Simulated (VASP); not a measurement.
# SmO2 (P-3m1) in VASP: a series of runs

The runs below take SmO2 through single point, relaxation of cell and atoms, with PBE.

All numbers are computed with VASP 6.6.1; they aren't measurements. Logs are shortened: lines on timing, memory, paths and dates and some standing lists are left out, and cuts for length are marked.

### Step 1. The cell of the first run

The structure is trigonal, space group P-3m1 (No. 164). Conventional cell: a = 3.047 Å, b = 3.047 Å, c = 4.652 Å, α = 90.00°, β = 90.00°, γ = 120.00°. Within 2.8 Å of Sm (site symmetry -3m) lie 6 O at 2.15 Å. O (site symmetry 3m) has 3 Sm at 2.15 Å and 3 O at 2.81 Å within 2.9 Å.

The cell was generated, and may not be a known phase.

### Step 2. Single point, PBE

INCAR

```
SYSTEM = SmO2
PREC = Accurate
ENCUT = 600
EDIFF = 1E-6
ISMEAR = 0
SIGMA = 0.1
LREAL = .FALSE.
LASPH = .TRUE.
NELM = 200
ALGO = Normal
ISIF = 2
LWAVE = .FALSE.
LCHARG = .TRUE.
GGA = PE
LELF = .TRUE.
LVHAR = .TRUE.
NBANDS = 18
GGA_COMPAT = .FALSE.
LMAXMIX = 6
```

KPOINTS

```
Automatic mesh
0
G
  6 6 4
  0 0 0
```

POSCAR

```
SmO2
1.0
    3.0469526900      0.0000000000      0.0000000000
   -1.5234763500      2.6387384400      0.0000000000
    0.0000000000      0.0000000000      4.6521846500
Sm O
1 2
Direct
    0.0000000000      0.0000000000      0.0000000000
    0.6666666700      0.3333333300      0.2639000100
    0.3333333300      0.6666666700      0.7360999900
```

Potentials or basis: VASP PAW PBE potentials, release 64 (Sm_3, O), 4f in core.

Started as:

```
cat potpaw_PBE.64/Sm_3/POTCAR potpaw_PBE.64/O/POTCAR > POTCAR
mpirun -np 1 vasp_std > vasp.out
```

OUTCAR:

```text
SYSTEM = SmO2
   PREC = Accurate
   ENCUT = 600
   EDIFF = 1E-6
   ISMEAR = 0
   LREAL = .FALSE.
   LASPH = .TRUE.
   NELM = 200
   ISIF = 2
   GGA = PE

 ion  position               nearest neighbor table
   1  0.000  0.000  0.000-   2 2.15   3 2.15   2 2.15   3 2.15   2 2.15   3 2.15
   2  0.667  0.333  0.264-   1 2.15   1 2.15   1 2.15
   3  0.333  0.667  0.736-   1 2.15   1 2.15   1 2.15

  LATTYP: Found a hexagonal cell.
 ALAT       =     3.0469526900
 C/A-ratio  =     1.5268319279

  Lattice vectors:

 A1 = (   3.0469526900,   0.0000000000,   0.0000000000)
 A2 = (  -1.5234763500,   2.6387384400,   0.0000000000)
 A3 = (   0.0000000000,   0.0000000000,   4.6521846500)

Analysis of symmetry for initial positions (statically):
=====================================================================
 Subroutine PRICEL returns:
 Original cell was already a primitive cell.

 Routine SETGRP: Setting up the symmetry group for a
 hexagonal supercell.

 Subroutine GETGRP returns: Found 12 space group operations
 (whereof 12 operations were pure point group operations)
 out of a pool of 24 trial point group operations.

The static configuration has the point symmetry D_3d.

Analysis of symmetry for dynamics (positions and initial velocities):
=====================================================================
 Subroutine PRICEL returns:
 Original cell was already a primitive cell.

 Routine SETGRP: Setting up the symmetry group for a
 hexagonal supercell.

 Subroutine GETGRP returns: Found 12 space group operations
 (whereof 12 operations were pure point group operations)
 out of a pool of 24 trial point group operations.

The dynamic configuration has the point symmetry D_3d.

 Subroutine INISYM returns: Found 12 space group operations
 (whereof 12 operations are pure point group operations),
 and found     1 'primitive' translations

----------------------------------------------------------------------------------------

                                     Primitive cell

  volume of cell :      37.4041

  direct lattice vectors                    reciprocal lattice vectors
     3.046952690  0.000000000  0.000000000     0.328196760  0.189484488  0.000000000
    -1.523476350  2.638738440  0.000000000     0.000000000  0.378968974  0.000000000
     0.000000000  0.000000000  4.652184650     0.000000000  0.000000000  0.214952775

  length of vectors
     3.046952690  3.046952698  4.652184650     0.378968975  0.378968974  0.214952775

  position of ions in fractional coordinates (direct lattice)
     0.000000000  0.000000000  0.000000000
     0.666666670  0.333333330  0.263900010
     0.333333330  0.666666670  0.736099990

  ion indices of the primitive-cell ions
   primitive index   ion index
                 1           1
                 2           2
                 3           3

----------------------------------------------------------------------------------------

 KPOINTS: Automatic mesh

Automatic generation of k-mesh.
 Grid dimensions read from file:
 generate k-points for:    6    6    4

 Generating k-lattice:

  Cartesian coordinates                     Fractional coordinates (reciprocal lattice)
     0.054699460  0.031580748  0.000000000     0.166666667  0.000000000  0.000000000
     0.000000000  0.063161496  0.000000000     0.000000000  0.166666667  0.000000000
     0.000000000  0.000000000  0.053738194     0.000000000  0.000000000  0.250000000

  Length of vectors
     0.063161496  0.063161496  0.053738194

  Shift w.r.t. Gamma in fractional coordinates (k-lattice)
     0.000000000  0.000000000  0.000000000

 Subroutine IBZKPT returns following result:
 ===========================================

 Found     24 irreducible k-points:

 Following reciprocal coordinates:
            Coordinates               Weight
  0.000000  0.000000  0.000000      1.000000
  0.166667  0.000000  0.000000      6.000000
  0.333333  0.000000  0.000000      6.000000
  0.500000  0.000000  0.000000      3.000000
  0.166667  0.166667  0.000000      6.000000
  0.333333  0.166667  0.000000     12.000000
[... 16 lines left out ...]
  0.333333  0.166667  0.500000     12.000000
  0.333333  0.333333  0.500000      2.000000
   k-points           NKPTS =     24   k-points in BZ     NKDIM =     24   number of bands    NBANDS=     18
   number of dos      NEDOS =    301   number of ions     NIONS =      3
   total plane-waves  NPLWV =  23040
   dimension x,y,z NGX =    24 NGY =   24 NGZ =   40
   dimension x,y,z NGXF=    48 NGYF=   48 NGZF=   80
   ions per type =               1   2
   NGX,Y,Z   is equivalent  to a cutoff of  13.09, 13.09, 14.29 a.u.
   NGXF,Y,Z  is equivalent  to a cutoff of  26.19, 26.19, 28.59 a.u.
 SYSTEM =  SmO2
   PREC   = accura    normal or accurate (medium, high low for compatibility)
   ISTART =      0    job   : 0-new  1-cont  2-samecut
   ICHARG =      2    charge: 1-file 2-atom 10-const
   ISPIN  =      1    spin polarized calculation?
   LNONCOLLINEAR =      F non collinear calculations
   LSORBIT =      F    spin-orbit coupling
   LASPH  =      T    aspherical Exc in radial PAW
   ENCUT  =  600.0 eV  44.10 Ry    6.64 a.u.   6.09  6.09  9.29*2*pi/ulx,y,z
   NELM   =    200;   NELMIN=  2; NELMDL= -5     # of ELM steps
   EDIFF  = 0.1E-05   stopping-criterion for ELM
   LREAL  =      F    real-space projection
   EDIFFG = 0.1E-04   stopping-criterion for IOM
   NSW    =      0    number of steps for IOM
   IBRION =     -1    ionic relax: 0-MD 1-quasi-New 2-CG
   NFREE  =      0    steps in history (QN), initial steepest desc. (CG)
   ISIF   =      2    stress and relaxation
   ISYM   =      2    0-nonsym 1-usesym 2-fastsym
   POTIM  = 0.5000    time-step for ionic-motion
   TEBEG  =    0.0;   TEEND  =   0.0 temperature during run
   PSTRESS=    0.0 pullay stress
   NELECT =      23.0000    total number of electrons
   NUPDOWN=      -1.0000    fix difference up-down
   EMIN   =  10.00;   EMAX   =-10.00  energy-range for DOS
   EFERMI =   0.00;   METHOD = LEGACY
   ISMEAR =     0;   SIGMA  =   0.10  broadening in eV -4-tet -1-fermi 0-gaus
   EFERMI_NEDOS =   21; number of points for ismear=-14 and -15
   IALGO  =     38    algorithm
   IMIX   =      4    mixing-type and parameters
     AMIX     =   0.40;   BMIX     =  1.00
     AMIX_MAG =   1.60;   BMIX_MAG =  1.00
  volume/ion in A,a.u.               =      12.47        84.14
  Fermi-wavevector in a.u.,A,eV,Ry     =   1.392124  2.630732 26.368199  1.938008
  Thomas-Fermi vector in A             =   2.515897
   LORBIT       =      0    0 simple, 1 ext, 2 COOP (PROOUT), +10 PAW based schemes
   GGA     = PE    functional components
   LHFCALC =     F    Hartree Fock is set to
   AEXX    =    0.0000 exact exchange contribution
   IVDW    =     0    specifies the selected vdW correction
   LEPSILON=     F    determine dielectric tensor
   LRPA    =     F    only Hartree local field effects (RPA)
 non-spin polarized calculation
 Gauss-broadening in eV      SIGMA  =   0.10
  energy-cutoff  :      600.00
  volume of cell :       37.40
 maximum number of plane-waves:      1266
   NGX = 13   NGY = 13   NGZ = 19

 number of electron      23.0000008 magnetization

 Free energy of the ion-electron system (eV)
  ---------------------------------------------------
  ext. energy  EPLUGINS =         0.00000000
  ---------------------------------------------------
  free energy    TOTEN  =       -18.30740097 eV

  energy without entropy =      -18.28441387  energy(sigma->0) =      -18.29590742

 E-fermi :   1.6716     XC(G=0): -11.1857

 val. band max:        1.6625712205   @ k =   0.5000   0.0000   0.2500
 cond. band min:       1.6777751455   @ k =   0.1667   0.1667   0.5000
 fundamental gap:      0.0152039250
 Fermi energy:         1.6715747898

 k-point     1 :       0.0000    0.0000    0.0000
  band No.  band energies     occupation
      1     -36.2967      2.00000
      2     -18.3302      2.00000
      3     -14.8031      2.00000
      4     -14.4497      2.00000
      5     -14.4497      2.00000
      6     -10.5914      2.00000
[... 10 lines left out ...]
     17      13.2984      0.00000
     18      13.2984      0.00000

 k-point     2 :       0.1667    0.0000    0.0000
  band No.  band energies     occupation
      1     -36.1530      2.00000
      2     -18.0090      2.00000
      3     -16.7424      2.00000
      4     -14.6812      2.00000
      5     -13.1037      2.00000
      6     -11.2682      2.00000
[... 10 lines left out ...]
     17      12.9686      0.00000
     18      13.7672      0.00000

 k-point     3 :       0.3333    0.0000    0.0000
  band No.  band energies     occupation
      1     -35.8489      2.00000
      2     -18.7373      2.00000
      3     -16.8823      2.00000
      4     -15.1036      2.00000
      5     -13.5438      2.00000
      6     -11.5534      2.00000
[... 10 lines left out ...]
     17      14.8429      0.00000
     18      14.8630      0.00000

 k-point     4 :       0.5000    0.0000    0.0000
  band No.  band energies     occupation
      1     -35.6874      2.00000
      2     -19.4726      2.00000
      3     -15.6193      2.00000
      4     -15.2980      2.00000
      5     -15.0236      2.00000
      6     -11.2842      2.00000
[... 375 lines left out ...]
      4     -15.2914      2.00000
      5     -12.2903      2.00000
      6     -12.1103      2.00000
[... 10 lines left out ...]
     17      13.7312      0.00000
     18      15.2354      0.00000

 k-point    23 :       0.3333    0.1667    0.5000
  band No.  band energies     occupation
      1     -35.6875      2.00000
      2     -19.0053      2.00000
      3     -17.0410      2.00000
      4     -15.6347      2.00000
      5     -13.4607      2.00000
      6     -11.7162      2.00000
[... 10 lines left out ...]
     17      14.7238      0.00000
     18      15.6815      0.00000

 k-point    24 :       0.3333    0.3333    0.5000
  band No.  band energies     occupation
      1     -35.6059      2.00000
      2     -18.3676      2.00000
      3     -18.3676      2.00000
      4     -15.3781      2.00000
      5     -12.6949      2.00000
      6     -12.6949      2.00000
[... 10 lines left out ...]
     17      15.3621      0.00000
     18      15.3621      0.00000

------------------------ aborting loop because EDIFF is reached ----------------------------------------

  FORCE on cell =-STRESS in cart. coord.  units (eV):
  Direction    XX          YY          ZZ          XY          YZ          ZX
  --------------------------------------------------------------------------------------
  -------------------------------------------------------------------------------------
  Total       18.4794238     18.4794239      4.4185529     -0.0000000      0.0000000     -0.0000000
  in kB      791.5530197    791.5530235    189.2655799     -0.0000015      0.0000000     -0.0000000
  external PRESSURE =     590.7905411 kB  Pullay stress =       0.0000000 kB

 VOLUME and BASIS-vectors are now :
 -----------------------------------------------------------------------------
  energy-cutoff  :      600.00
  volume of cell :       37.40
      direct lattice vectors                 reciprocal lattice vectors
     3.046952690  0.000000000  0.000000000     0.328196760  0.189484488  0.000000000
    -1.523476350  2.638738440  0.000000000     0.000000000  0.378968974  0.000000000
     0.000000000  0.000000000  4.652184650     0.000000000  0.000000000  0.214952775

 POSITION                                       TOTAL-FORCE (eV/Angst)
 -----------------------------------------------------------------------------------
      0.00000      0.00000      0.00000         0.000000      0.000000      0.000000
      1.52348      0.87958      1.22771        -0.000000     -0.000000      1.650157
     -0.00000      1.75916      3.42447         0.000000      0.000000     -1.650157
 -----------------------------------------------------------------------------------
    total drift:                                0.000000      0.000000     -0.000000

  FREE ENERGIE OF THE ION-ELECTRON SYSTEM (eV)
  ---------------------------------------------------
  free  energy   TOTEN  =       -18.3074009701 eV

  energy  without entropy=      -18.2844138733  energy(sigma->0) =      -18.29590742
```

It took 11 s on 1 thread of AMD EPYC 9R45 (Zen 5), shared host; peak memory 0.14 GiB.

What came out:

| Quantity | Value |
| --- | --- |
| Free energy | -18.3074 eV |
| Pressure | 59.1 GPa |
| Largest force | 1.650 eV/Å |
| Band gap on the k mesh | zero (an odd number of electrons rules out a gap without spin polarisation) |

Forces on the atoms (eV/Å):
```
Sm   0.000  0.000  0.000
O    0.000  0.000  1.650
O    0.000  0.000 -1.650
```

Caveat: the k points lie up to 0.40 Å⁻¹ apart, too coarse for converged energies and pressures of a metal; spin-orbit coupling is left out, which moves the levels of the heavy elements; the 4f electrons are frozen in the core, so they carry no moment and show no levels; an odd number of electrons without spin polarisation forces a metal; a magnetic or distorted state may lie lower; the run has no spin polarisation.

### Step 3. Single point, PBE

This run uses another cell than the first one, of 16.61 Å³/atom.

INCAR

```
PREC = Accurate
ENCUT = 600
EDIFF = 1E-6
ISMEAR = 0
SIGMA = 0.1
LREAL = F
LASPH = T
NELM = 200
ALGO = Normal
ISIF = 2
LWAVE = F
LCHARG = T
GGA = PE
LELF = T
LVHAR = T
NBANDS = 18
GGA_COMPAT = F
LMAXMIX = 6
```

KPOINTS

```
regular mesh
0
Gamma
  6 6 4
```

POSCAR

```
SmO2
1.0
    3.6857764380      0.0000000035      0.0000000000
   -1.8428882220      3.1919760262      0.0000000000
    0.0000000000      0.0000000000      4.2350872911
Sm O
1 2
Direct
    0.0000000000      0.0000000000      0.0000000000
    0.6666666667      0.3333333333      0.2295723596
    0.3333333333      0.6666666667      0.7704276404
```

Potentials or basis: VASP PAW PBE potentials, release 64 (Sm_3, O), 4f in core.

Started as:

```
cat potpaw_PBE.64/Sm_3/POTCAR potpaw_PBE.64/O/POTCAR > POTCAR
mpirun -np 1 vasp_std > vasp.out
```

OUTCAR:

```text
PREC = Accurate
   ENCUT = 600
   EDIFF = 1E-6
   ISMEAR = 0
   LREAL = F
   LASPH = T
   NELM = 200
   ISIF = 2
   GGA = PE

 ion  position               nearest neighbor table
   1  0.000  0.000  0.000-   2 2.34   3 2.34   3 2.34   2 2.34   2 2.34   3 2.34
   2  0.667  0.333  0.230-   1 2.34   1 2.34   1 2.34
   3  0.333  0.667  0.770-   1 2.34   1 2.34   1 2.34

  LATTYP: Found a hexagonal cell.
 ALAT       =     3.6857764380
[... 696 lines left out ...]

  FORCE on cell =-STRESS in cart. coord.  units (eV):
  Direction    XX          YY          ZZ          XY          YZ          ZX
  --------------------------------------------------------------------------------------
  -------------------------------------------------------------------------------------
  Total        0.2909087      0.2909087      0.0335412      0.0000000      0.0000000      0.0000000
  in kB        9.3544080      9.3544080      1.0785449      0.0000000      0.0000000      0.0000000
  external PRESSURE =       6.5957870 kB  Pullay stress =       0.0000000 kB

 VOLUME and BASIS-vectors are now :
 -----------------------------------------------------------------------------
  energy-cutoff  :      600.00
  volume of cell :       49.83
      direct lattice vectors                 reciprocal lattice vectors
     3.685776438  0.000000003  0.000000000     0.271313254  0.156642781  0.000000000
    -1.842888222  3.191976026  0.000000000    -0.000000000  0.313285561  0.000000000
     0.000000000  0.000000000  4.235087291     0.000000000  0.000000000  0.236122642

 POSITION                                       TOTAL-FORCE (eV/Angst)
 -----------------------------------------------------------------------------------
      0.00000      0.00000      0.00000        -0.000000      0.000000      0.000000
      1.84289      1.06399      0.97226        -0.000000     -0.000000      0.055542
     -0.00000      2.12798      3.26283         0.000000      0.000000     -0.055542
 -----------------------------------------------------------------------------------
    total drift:                               -0.000000      0.000000      0.000000

  FREE ENERGIE OF THE ION-ELECTRON SYSTEM (eV)
  ---------------------------------------------------
  free  energy   TOTEN  =       -21.4341128770 eV

  energy  without entropy=      -21.4088422876  energy(sigma->0) =      -21.42147758
```

It took 15 s on 1 thread of AMD EPYC 9R45 (Zen 5), shared host; peak memory 0.16 GiB.

What came out:

* Free energy: -21.4341 eV
* Pressure: 0.7 GPa
* Largest force: 0.056 eV/Å
* Band gap on the k mesh: zero (an odd number of electrons rules out a gap without spin polarisation)

Forces on the atoms (eV/Å):
```
Sm   0.000  0.000  0.000
O    0.000  0.000  0.056
O    0.000  0.000 -0.056
```

Caveat: the k points lie up to 0.37 Å⁻¹ apart, too coarse for converged energies and pressures of a metal; spin-orbit coupling is left out, which moves the levels of the heavy elements; the 4f electrons are frozen in the core, so they carry no moment and show no levels; an odd number of electrons without spin polarisation forces a metal; a magnetic or distorted state may lie lower; the run has no spin polarisation.

(Continued in part 2 of 2.)

The gap in the log of VASP goes by the Fermi energy; the results here count the filled bands.